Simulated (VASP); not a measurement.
# Lu (P6_3/mmc) in VASP: further runs, part 2 of 2

VASP 6.6.1. Earlier steps stand in the parts before.

### 3 Electric field gradients, r2SCAN

File POSCAR:

```
Lu
1.0
    3.5098988894      0.0000000000      0.0000000000
   -1.7549494447      3.0396616030      0.0000000000
    0.0000000000      0.0000000000      5.5666000000
Lu
2
Direct
    0.3333333333      0.6666666667      0.2500000000
    0.6666666667      0.3333333333      0.7500000000
```

File INCAR.step1:

```
SYSTEM = Lu
  PREC = Accurate
  ENCUT = 520
  ISMEAR = -1
  SIGMA = 0.05
  LREAL = .False.
  LASPH = .True.
  NELM = 100
  NBANDS = 32
  GGA = PE
  ALGO = Normal
  EDIFF = 1E-4
  LWAVE = .True.
  LCHARG = .False.
```

File INCAR.step2:

```
SYSTEM = Lu
  PREC = Accurate
  ENCUT = 520
  EDIFF = 1E-8
  ISMEAR = -1
  SIGMA = 0.05
  LREAL = .False.
  LASPH = .True.
  NELM = 100
  ALGO = Normal
  ISIF = 2
  LWAVE = .False.
  LCHARG = .False.
  METAGGA = R2SCAN
  LMIXTAU = .True.
  LEFG = .True.
  NBANDS = 32
  ISTART = 1
```

File KPOINTS:

```
Automatic mesh
0
Gamma
  11 11 6
  0 0 0
```

Potentials or basis: VASP PAW PBE potentials, release 64 (Lu).

Started as:

```bash
cat potpaw_PBE.64/Lu/POTCAR > POTCAR
cp INCAR.step1 INCAR
mpirun -np 1 vasp_std > vasp.out
cp INCAR.step2 INCAR
mpirun -np 1 vasp_std > vasp.out
```

OUTCAR:

```text
SYSTEM = Lu
   PREC = Accurate
   ENCUT = 520
   EDIFF = 1E-8
   ISMEAR = -1
   LREAL = .False.
   LASPH = .True.
   NELM = 100
   ISIF = 2
   METAGGA = R2SCAN
   ISTART = 1

 ion  position               nearest neighbor table
   1  0.333  0.667  0.250-   2 3.44   2 3.44   2 3.44   2 3.44   2 3.44   2 3.44
   2  0.667  0.333  0.750-   1 3.44   1 3.44   1 3.44   1 3.44   1 3.44   1 3.44

  LATTYP: Found a hexagonal cell.
 ALAT       =     3.5098988894
 C/A-ratio  =     1.5859716121

  Lattice vectors:

 A1 = (   3.5098988894,   0.0000000000,   0.0000000000)
 A2 = (  -1.7549494447,   3.0396616030,   0.0000000000)
 A3 = (   0.0000000000,   0.0000000000,   5.5666000000)

Analysis of symmetry for initial positions (statically):
=====================================================================
 Subroutine PRICEL returns:
 Original cell was already a primitive cell.

 Routine SETGRP: Setting up the symmetry group for a
 hexagonal supercell.

 Subroutine GETGRP returns: Found 24 space group operations
 (whereof 12 operations were pure point group operations)
 out of a pool of 24 trial point group operations.

The static configuration has the point symmetry D_3d.
 The point group associated with its full space group is D_6h.

Analysis of symmetry for dynamics (positions and initial velocities):
=====================================================================
 Subroutine PRICEL returns:
 Original cell was already a primitive cell.

 Routine SETGRP: Setting up the symmetry group for a
 hexagonal supercell.

 Subroutine GETGRP returns: Found 24 space group operations
 (whereof 12 operations were pure point group operations)
 out of a pool of 24 trial point group operations.

The dynamic configuration has the point symmetry D_3d.
 The point group associated with its full space group is D_6h.

 Subroutine INISYM returns: Found 24 space group operations
 (whereof 12 operations are pure point group operations),
 and found     1 'primitive' translations

----------------------------------------------------------------------------------------

                                     Primitive cell

  volume of cell :      59.3895

  direct lattice vectors                    reciprocal lattice vectors
     3.509898889  0.000000000  0.000000000     0.284908492  0.164491995  0.000000000
    -1.754949445  3.039661603  0.000000000     0.000000000  0.328983989  0.000000000
     0.000000000  0.000000000  5.566600000     0.000000000  0.000000000  0.179642870

  length of vectors
     3.509898889  3.509898889  5.566600000     0.328983989  0.328983989  0.179642870

  position of ions in fractional coordinates (direct lattice)
     0.333333333  0.666666667  0.250000000
     0.666666667  0.333333333  0.750000000

  ion indices of the primitive-cell ions
   primitive index   ion index
                 1           1
                 2           2

----------------------------------------------------------------------------------------

 KPOINTS: Automatic mesh

Automatic generation of k-mesh.
 Grid dimensions read from file:
 generate k-points for:   11   11    6
[... 72 lines left out ...]
   POTIM  = 0.5000    time-step for ionic-motion
   TEBEG  =    0.0;   TEEND  =   0.0 temperature during run
   PSTRESS=    0.0 pullay stress
   NELECT =      50.0000    total number of electrons
   NUPDOWN=      -1.0000    fix difference up-down
   EMIN   =  10.00;   EMAX   =-10.00  energy-range for DOS
   EFERMI =   0.00;   METHOD = LEGACY
   ISMEAR =    -1;   SIGMA  =   0.05  broadening in eV -4-tet -1-fermi 0-gaus
   EFERMI_NEDOS =   21; number of points for ismear=-14 and -15
   IALGO  =     38    algorithm
   IMIX   =      4    mixing-type and parameters
     AMIX     =   0.40;   BMIX     =  1.00
     AMIX_MAG =   1.60;   BMIX_MAG =  1.00
  volume/ion in A,a.u.               =      29.69       200.39
  Fermi-wavevector in a.u.,A,eV,Ry     =   1.545829  2.921194 32.512323  2.389588
  Thomas-Fermi vector in A             =   2.651152
   LORBIT       =      0    0 simple, 1 ext, 2 COOP (PROOUT), +10 PAW based schemes
   METAGGA = R2SCAN    functional components
   LHFCALC =     F    Hartree Fock is set to
   AEXX    =    0.0000 exact exchange contribution
   IVDW    =     0    specifies the selected vdW correction
   LEPSILON=     F    determine dielectric tensor
   LRPA    =     F    only Hartree local field effects (RPA)
 non-spin polarized calculation
  energy-cutoff  :      520.00
  volume of cell :       59.39
 maximum number of plane-waves:      1640
 NGX is ok and might be reduce to    28

 number of electron      49.9999999 magnetization

 Free energy of the ion-electron system (eV)
  ---------------------------------------------------
  ext. energy  EPLUGINS =         0.00000000
  ---------------------------------------------------
  free energy    TOTEN  =       -76.12571756 eV

  energy without entropy =      -76.09705934  energy(sigma->0) =      -76.11138845

 E-fermi :   2.0859     XC(G=0): -11.4988

 val. band max:        2.0537381892   @ k =   0.2727   0.0909   0.3333
 cond. band min:       2.0920175952   @ k =   0.3636   0.1818   0.3333
 fundamental gap:      0.0382794060
 Fermi energy:         2.0859339363

 k-point     1 :       0.0000    0.0000    0.0000
  band No.  band energies     occupation
      1     -55.8395      2.00000
      2     -55.8065      2.00000
      3     -26.1032      2.00000
      4     -25.6887      2.00000
      5     -25.6887      2.00000
      6     -25.6149      2.00000
[... 829 lines left out ...]
     31       6.1920      0.00000
     32       6.7234      0.00000

 [... further k-points ...]

------------------------ aborting loop because EDIFF is reached ----------------------------------------

  FORCE on cell =-STRESS in cart. coord.  units (eV):
  Direction    XX          YY          ZZ          XY          YZ          ZX
  --------------------------------------------------------------------------------------
  -------------------------------------------------------------------------------------
  Total       -0.1389853     -0.1389853     -0.5806879     -0.0000000      0.0000000      0.0000000
  in kB       -3.7494672     -3.7494672    -15.6654732     -0.0000000      0.0000000      0.0000000
  external PRESSURE =      -7.7214692 kB  Pullay stress =       0.0000000 kB

 VOLUME and BASIS-vectors are now :
 -----------------------------------------------------------------------------
  energy-cutoff  :      520.00
  volume of cell :       59.39
      direct lattice vectors                 reciprocal lattice vectors
     3.509898889  0.000000000  0.000000000     0.284908492  0.164491995  0.000000000
    -1.754949445  3.039661603  0.000000000     0.000000000  0.328983989  0.000000000
     0.000000000  0.000000000  5.566600000     0.000000000  0.000000000  0.179642870

 POSITION                                       TOTAL-FORCE (eV/Angst)
 -----------------------------------------------------------------------------------
     -0.00000      2.02644      1.39165         0.000000     -0.000000      0.000000
      1.75495      1.01322      4.17495        -0.000000      0.000000      0.000000
 -----------------------------------------------------------------------------------
    total drift:                               -0.000000      0.000000     -0.000000

  FREE ENERGIE OF THE ION-ELECTRON SYSTEM (eV)
  ---------------------------------------------------
  free  energy   TOTEN  =       -76.1257175568 eV

  energy  without entropy=      -76.0970593362  energy(sigma->0) =      -76.11138845

 Electric field gradients (V/A^2)
---------------------------------------------------------------------
 ion       V_xx      V_yy      V_zz      V_xy      V_xz      V_yz
---------------------------------------------------------------------
   1     -27.949   -27.949    55.899    -0.000     0.000    -0.000
   2     -27.949   -27.949    55.899    -0.000    -0.000     0.000
---------------------------------------------------------------------

 Electric field gradients after diagonalization (V/A^2)
 (convention: |V_zz| > |V_xx| > |V_yy|)
----------------------------------------------------------------------
 ion       V_xx      V_yy      V_zz     asymmetry (V_yy - V_xx)/ V_zz
----------------------------------------------------------------------
   1     -27.950   -27.949    55.899       0.000
   2     -27.950   -27.949    55.899       0.000
----------------------------------------------------------------------

           NMR quadrupolar parameters

 Cq : quadrupolar parameter    Cq=e*Q*V_zz/h
 eta: asymmetry parameters     (V_yy - V_xx)/ V_zz
 Q  : nuclear electric quadrupole moment in mb (millibarn)
----------------------------------------------------------------------
 ion       Cq(MHz)       eta       Q (mb)
----------------------------------------------------------------------
   1       0.135       0.000       1.000
   2       0.135       0.000       1.000
----------------------------------------------------------------------
```

Wall time 17 min (1 thread of Intel Xeon 8481C, shared host); peak memory 0.26 GiB.

Results:

* Free energy: -76.1257 eV
* Pressure: -0.8 GPa
* Band gap on the k mesh: zero (bands 25 and 26 overlap by 1.86 eV)
* Largest electric field gradient by atom: Lu +55.9 V/Å²

Stress tensor (GPa, compression positive):
```
-0.37  0.00  0.00
 0.00 -0.37  0.00
 0.00  0.00 -1.57
```

Levels at points of the mesh, in eV from the Fermi level:
| k point | band 22 | band 23 | band 24 | band 25 | band 26 | band 27 | band 28 | band 29 |
| --- | --- | --- | --- | --- | --- | --- | --- | --- |
| (0.00, 0.00, 0.00) | -5.08 | -5.08 | -2.42 | 0.36 | 2.46 | 2.46 | 2.76 | 3.20 |
| (0.00, 0.00, 0.50) | -5.08 | -4.56 | -4.56 | 1.27 | 1.27 | 2.40 | 2.40 | 2.40 |

Electric field gradients, principal values (V/Å²):
| atom | least | middle | greatest (by size) |
| --- | --- | --- | --- |
| 1 Lu | -27.949 | -27.950 | 55.899 |
| 2 Lu | -27.949 | -27.950 | 55.899 |

Caveat: without QUAD_EFG the Cq values of the log hold for a quadrupole moment of 1 mb, not for the nuclei; the PAW data sets were made with another functional, which shifts forces and pressure a little; spin-orbit coupling is left out, which moves the levels of the heavy elements.

The gap in the log of VASP goes by the Fermi energy; the results here count the filled bands.